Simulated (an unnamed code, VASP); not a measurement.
# One calculation of CsBr, two programs

Contents of INCAR:

```
SYSTEM = CsBr
PREC     = Accurate       ! precision mode
ENCUT    = 500            ! plane-wave cutoff, eV
EDIFF    = 1E-6           ! SCF threshold, eV
ISMEAR   = 0              ! smearing method
SIGMA    = 0.1            ! smearing width, eV
LREAL    = .False.        ! projectors in reciprocal space
LASPH    = .True.         ! aspherical terms in the spheres
NELM     = 120            ! most SCF steps
ALGO     = Normal         ! electronic algorithm
ISIF     = 2              ! what is computed and relaxed
LWAVE    = .False.        ! write WAVECAR
LCHARG   = .True.         ! write CHGCAR
GGA      = PE             ! functional
LELF     = .True.         ! ELF
LVHAR    = .True.       
NBANDS   = 15             ! bands
GGA_COMPAT= .False.
```

KPOINTS

```
regular mesh
0
Gamma
  4 4 4
  0 0 0
```

File POSCAR:

```
CsBr
1.0
    4.4200619117      0.0000000000      0.0000000000
    0.0000000000      4.4200619117      0.0000000000
    0.0000000000      0.0000000000      4.4200619117
Cs Br
1 1
Direct
    0.0000000000      0.0000000000      0.0000000000
    0.5000000000      0.5000000000      0.5000000000
```

Input for the unnamed code:

```yaml
crystal:
  lattice:
    - [4.4200619117, 0.0, 0.0]
    - [0.0, 4.4200619117, 0.0]
    - [0.0, 0.0, 4.4200619117]
  atoms:
    - { symbol: Cs, position: [0.0, 0.0, 0.0] }
    - { symbol: Br, position: [0.5, 0.5, 0.5] }
basis:
  ecutwfc: 420
kpoints:
  mp_grid: { grid: [4, 4, 4] }
hamiltonian:
  xc: pbe
scf:
  occupations: { method: gaussian, width: 0.1 }
output:
  forces: true
  stress: true
  eigenvalues: true
```

Alike in both runs: task single point; functional PBE; k mesh 4 × 4 × 4; occupations gaussian, width 0.1 eV; no spin polarisation.

|  | VASP | unnamed code |
| --- | --- | --- |
| version | VASP 6.6.1 | unnamed code |
| potentials or method | VASP PAW PBE potentials, release 64 (Cs_sv, Br), cutoff 500 eV | scalar-relativistic, plane waves, PAW |
| valence electrons in the cell | 16 | 16 |

|  | VASP | unnamed code | unnamed code less VASP |
| --- | --- | --- | --- |
| gap on the k mesh at the Fermi level (eV) | 4.17 | 4.18 | +0.011 |
| least direct gap on the mesh (eV) | 4.20 | 4.21 | +0.008 |
| pressure (GPa) | -0.2 | -0.2 | -0.03 |

Spin-orbit coupling is off throughout.

Run times:

|  | unnamed code | VASP |
| --- | --- | --- |
| wall time | 2.4 s | not given |
| run on | 1 thread | 1 core |
| processor | not recorded | Intel Xeon Platinum 8488C (Sapphire Rapids) |
| launch command | `dft run input.yaml --threads 1 --pin off --max-ram 1331MiB --backend cpu --events-out ev --progress --plain --runs-dir out` | `mpirun -np 1 vasp_std > vasp.out` |

Each time is that of a single run on a shared host, so it is rough. A run may also have computed things that aren't shown. The unnamed code was a development build. These times show the scale of the cost.
